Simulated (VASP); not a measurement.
# Si2Ge (P-3m1) in VASP: single point with HSE06

Aim: the single point of Si2Ge with HSE06.

Program: VASP 6.6.1. These are calculated values, not measurements. Logs are shortened: lines on timing, memory, paths and dates and some standing lists are left out, and cuts for length are marked.

## (1) The cell of the first run

The structure is trigonal, space group P-3m1 (No. 164). The conventional cell has a = 3.842 Å, b = 3.842 Å, c = 9.574 Å, α = 90.00°, β = 90.00°, γ = 120.00°. Within 3.1 Å of Si (site symmetry 3m) lie 1 Si at 2.35 Å and 3 Ge at 2.37 Å. Within 3.1 Å of Si (site symmetry 3m) lie 4 Si at 2.35 Å. Ge (site symmetry 3m) has 3 Si at 2.37 Å and 1 Ge at 2.45 Å within 3.1 Å.

## (2) Single point, HSE06

POSCAR

```
Si2Ge
1.0
    2.7163950000     -2.7163950000      0.0000000000
    0.0000000000      2.7163950000     -2.7163950000
    5.5277520000      5.5277520000      5.5277520000
Si Ge
4 2
Direct
    0.0000000000      0.0000000000      0.9972630000
    0.0000000000      0.0000000000      0.2424030000
    0.3333330000      0.6666670000      0.3239920000
    0.3333330000      0.6666670000      0.5691320000
    0.6666670000      0.3333330000      0.6553650000
    0.6666670000      0.3333330000      0.9110290000
```

INCAR.step1

```
ALGO = Normal
EDIFF = 1E-5
ENCUT = 410
GGA = PE
GGA_COMPAT = F
ISIF = 2
ISMEAR = -1
LASPH = T
LREAL = F
LWAVE = T
NBANDS = 31
NELM = 120
PREC = Accurate
SIGMA = 0.05
```

INCAR.step2

```
ALGO = Normal
EDIFF = 1E-6
ENCUT = 410
GGA = PE
GGA_COMPAT = F
HFSCREEN = 0.2079
ISIF = 2
ISMEAR = -1
ISTART = 1
LASPH = T
LCHARG = T
LELF = T
LHFCALC = T
LREAL = F
LVHAR = T
LWAVE = F
NBANDS = 31
NELM = 120
PREC = Accurate
PRECFOCK = Normal
SIGMA = 0.05
```

KPOINTS

```
k-points
0
Gamma
  4 4 2
```

Potentials or basis: VASP PAW PBE potentials, release 64 (Si, Ge_d).

Command:

```
$ cat potpaw_PBE.64/Si/POTCAR potpaw_PBE.64/Ge_d/POTCAR > POTCAR
$ cp INCAR.step1 INCAR
$ mpirun -np 1 vasp_std > vasp.out
$ cp INCAR.step2 INCAR
$ mpirun -np 1 vasp_std > vasp.out
```

OUTCAR:

```text
EDIFF = 1E-6
   ENCUT = 410
   GGA = PE
   HFSCREEN = 0.2079
   ISIF = 2
   ISMEAR = -1
   ISTART = 1
   LASPH = T
   LHFCALC = T
   LREAL = F
   NELM = 120
   PREC = Accurate
   PRECFOCK = Normal

 ion  position               nearest neighbor table
   1  0.000  0.000  0.997-   2 2.35   6 2.37   6 2.37   6 2.37
   2  0.000  0.000  0.242-   1 2.35   3 2.35   3 2.35   3 2.35
   3  0.333  0.667  0.324-   4 2.35   2 2.35   2 2.35   2 2.35
   4  0.333  0.667  0.569-   3 2.35   5 2.37   5 2.37   5 2.37
   5  0.667  0.333  0.655-   4 2.37   4 2.37   4 2.37   6 2.45
   6  0.667  0.333  0.911-   1 2.37   1 2.37   1 2.37   5 2.45

  LATTYP: Found a hexagonal cell.
 ALAT       =     3.8415626498
 C/A-ratio  =     2.4923053946

  Lattice vectors:

 A1 = (   2.7163950000,  -2.7163950000,   0.0000000000)
 A2 = (   0.0000000000,   2.7163950000,  -2.7163950000)
 A3 = (   5.5277520000,   5.5277520000,   5.5277520000)

Analysis of symmetry for initial positions (statically):
=====================================================================
 Subroutine PRICEL returns:
 Original cell was already a primitive cell.

 Routine SETGRP: Setting up the symmetry group for a
 hexagonal supercell.

 Subroutine GETGRP returns: Found 12 space group operations
 (whereof  6 operations were pure point group operations)
 out of a pool of 24 trial point group operations.

The static configuration has the point symmetry C_3v.
 The point group associated with its full space group is D_3d.

Analysis of symmetry for dynamics (positions and initial velocities):
=====================================================================
 Subroutine PRICEL returns:
 Original cell was already a primitive cell.

 Routine SETGRP: Setting up the symmetry group for a
 hexagonal supercell.

 Subroutine GETGRP returns: Found 12 space group operations
 (whereof  6 operations were pure point group operations)
 out of a pool of 24 trial point group operations.

The dynamic configuration has the point symmetry C_3v.
 The point group associated with its full space group is D_3d.

 Subroutine INISYM returns: Found 12 space group operations
 (whereof  6 operations are pure point group operations),
 and found     1 'primitive' translations

[... 92 lines left out ...]
   ISYM   =      3    0-nonsym 1-usesym 2-fastsym
   POTIM  = 0.5000    time-step for ionic-motion
   TEBEG  =    0.0;   TEEND  =   0.0 temperature during run
   PSTRESS=    0.0 pullay stress
   NELECT =      44.0000    total number of electrons
   NUPDOWN=      -1.0000    fix difference up-down
   EMIN   =  10.00;   EMAX   =-10.00  energy-range for DOS
   EFERMI =   0.00;   METHOD = LEGACY
   ISMEAR =    -1;   SIGMA  =   0.05  broadening in eV -4-tet -1-fermi 0-gaus
   EFERMI_NEDOS =   21; number of points for ismear=-14 and -15
   IALGO  =     38    algorithm
   IMIX   =      1    mixing-type and parameters
     AMIX     =   0.40;   BMIX     =  1.00
     AMIX_MAG =   1.60;   BMIX_MAG =  1.00
  volume/ion in A,a.u.               =      20.39       137.63
  Fermi-wavevector in a.u.,A,eV,Ry     =   1.164145  2.199916 18.439080  1.355234
  Thomas-Fermi vector in A             =   2.300687
   LORBIT       =      0    0 simple, 1 ext, 2 COOP (PROOUT), +10 PAW based schemes
   GGA     = PE    functional components
   LHFCALC =     T    Hartree Fock is set to
   PRECFOCK=normal    Normal, Fast or Accurate (Low or Medium for compatibility)
   ENCUT4O =  -1.0   cutoff for four orbital integrals eV
   NKREDX  =     1    reduce k-point grid by
   NKREDY  =     1    reduce k-point grid by
   NKREDZ  =     1    reduce k-point grid by
   AEXX    =    0.2500 exact exchange contribution
   HFSCREEN=    0.2079 screening length (either q_TF or 0.3 A-1)
   HFSCREENC=   0.2079 screening length for correlation (either q_TF or 0.3 A-1)
   ENCUTFOCK=  -1.0 apply spherical cutoff to Coloumb kernel
   IVDW    =     0    specifies the selected vdW correction
   LEPSILON=     F    determine dielectric tensor
   LRPA    =     F    only Hartree local field effects (RPA)
 non-spin polarized calculation
  energy-cutoff  :      410.00
  volume of cell :      122.36
 maximum number of plane-waves:      2336
 NGX is ok and might be reduce to    28
  NGX = 20; NGY = 20; NGZ = 50

 number of electron      44.0000013 magnetization

 Free energy of the ion-electron system (eV)
  ---------------------------------------------------
  ext. energy  EPLUGINS =         0.00000000
  ---------------------------------------------------
  free energy    TOTEN  =       -35.39473052 eV

  energy without entropy =      -35.39472672  energy(sigma->0) =      -35.39472862

 E-fermi :   6.0279     XC(G=0):  -8.0619

 val. band max:        5.4986310555   @ k =   0.0000   0.0000   0.0000
 cond. band min:       6.5779108888   @ k =   0.5000   0.0000   0.0000
 fundamental gap:      1.0792798333
 Fermi energy:         6.0279157105

 k-point     1 :       0.0000    0.0000    0.0000
  band No.  band energies     occupation
      1     -22.0606      2.00000
      2     -21.9664      2.00000
      3     -21.9664      2.00000
      4     -21.9213      2.00000
      5     -21.9213      2.00000
      6     -21.9018      2.00000
[... 261 lines left out ...]
     30      11.1415      0.00000
     31      11.4900      0.00000

------------------------ aborting loop because EDIFF is reached ----------------------------------------

  FORCE on cell =-STRESS in cart. coord.  units (eV):
  Direction    XX          YY          ZZ          XY          YZ          ZX
  --------------------------------------------------------------------------------------
  -------------------------------------------------------------------------------------
  Total        1.9011134      1.9011134      1.9011134     -1.1836808     -1.1836808     -1.1836808
  in kB       24.8921817     24.8921817     24.8921817    -15.4984947    -15.4984947    -15.4984947
  external PRESSURE =      24.8921817 kB  Pullay stress =       0.0000000 kB

 VOLUME and BASIS-vectors are now :
 -----------------------------------------------------------------------------
  energy-cutoff  :      410.00
  volume of cell :      122.36
      direct lattice vectors                 reciprocal lattice vectors
     2.716395000 -2.716395000  0.000000000     0.245423315 -0.122711658 -0.122711658
     0.000000000  2.716395000 -2.716395000     0.122711658  0.122711658 -0.245423315
     5.527752000  5.527752000  5.527752000     0.060301789  0.060301789  0.060301789

 POSITION                                       TOTAL-FORCE (eV/Angst)
 -----------------------------------------------------------------------------------
      5.51262      5.51262      5.51262         0.000585      0.000585      0.000585
      1.33994      1.33994      1.33994         0.008821      0.008821      0.008821
      2.69641      2.69641     -0.01998        -0.008821     -0.008821     -0.008821
      4.05148      4.05149      1.33509        -0.000585     -0.000585     -0.000585
      5.43363      2.71723      2.71723        -0.031285     -0.031285     -0.031285
      6.84687      4.13048      4.13048         0.031285      0.031285      0.031285
 -----------------------------------------------------------------------------------
    total drift:                               -0.001083      0.001173     -0.001081

  FREE ENERGIE OF THE ION-ELECTRON SYSTEM (eV)
  ---------------------------------------------------
  free  energy   TOTEN  =       -35.3947305151 eV

  energy  without entropy=      -35.3947267211  energy(sigma->0) =      -35.39472862
```

OUTCAR.step1:

```text
EDIFF = 1E-5
   ENCUT = 410
   GGA = PE
   ISIF = 2
[... 493 lines left out ...]
      2.69641      2.69641     -0.01998        -0.005601     -0.005601     -0.005601
      4.05148      4.05149      1.33509        -0.032959     -0.032959     -0.032959
      5.43363      2.71723      2.71723        -0.042535     -0.042535     -0.042535
      6.84687      4.13048      4.13048         0.042535      0.042535      0.042535
 -----------------------------------------------------------------------------------
    total drift:                               -0.001715      0.001049     -0.001714

  FREE ENERGIE OF THE ION-ELECTRON SYSTEM (eV)
  ---------------------------------------------------
  free  energy   TOTEN  =       -30.2280181623 eV

  energy  without entropy=      -30.2273837867  energy(sigma->0) =      -30.22770097
```

It took 42 min on 1 thread of AMD EPYC 7R13, shared host; peak memory 0.35 GiB.

Results:

```yaml
Free_energy: -35.3947 eV
Pressure: 2.5 GPa
Largest_force: 0.054 eV/Å
Band_gap_on_the_k_mesh: 1.08 eV (least direct gap 2.18 eV)
```

Forces on the atoms (eV/Å):
```
Si   0.001  0.001  0.001
Si   0.009  0.009  0.009
Si  -0.009 -0.009 -0.009
Si  -0.001 -0.001 -0.001
Ge  -0.031 -0.031 -0.031
Ge   0.031  0.031  0.031
```

Stress tensor (GPa, compression positive):
```
 2.49 -1.55 -1.55
-1.55  2.49 -1.55
-1.55 -1.55  2.49
```

Levels at points of the mesh, in eV from the valence-band top:
| k point | band 18 | band 19 | band 20 | band 21 | band 22 | band 23 | band 24 | band 25 | band 26 | band 27 |
| --- | --- | --- | --- | --- | --- | --- | --- | --- | --- | --- |
| (0.00, 0.00, 0.00) | -1.04 | -1.04 | -0.19 | 0.00 | 0.00 | 2.18 | 2.34 | 2.99 | 3.25 | 3.25 |
| (0.50, 0.00, 0.00) | -3.36 | -3.31 | -3.13 | -2.14 | -2.06 | 1.08 | 1.27 | 2.58 | 2.72 | 4.60 |
| (0.00, 0.00, 0.50) | -1.45 | -0.61 | -0.61 | -0.39 | -0.39 | 2.01 | 2.90 | 2.93 | 3.74 | 3.74 |
| (0.50, 0.00, 0.50) | -4.18 | -3.06 | -2.87 | -1.53 | -1.49 | 1.49 | 1.69 | 1.82 | 3.14 | 3.37 |

Caveat: the k points lie up to 0.47 Å⁻¹ apart; the PAW data sets were made with another functional, which shifts forces and pressure a little.
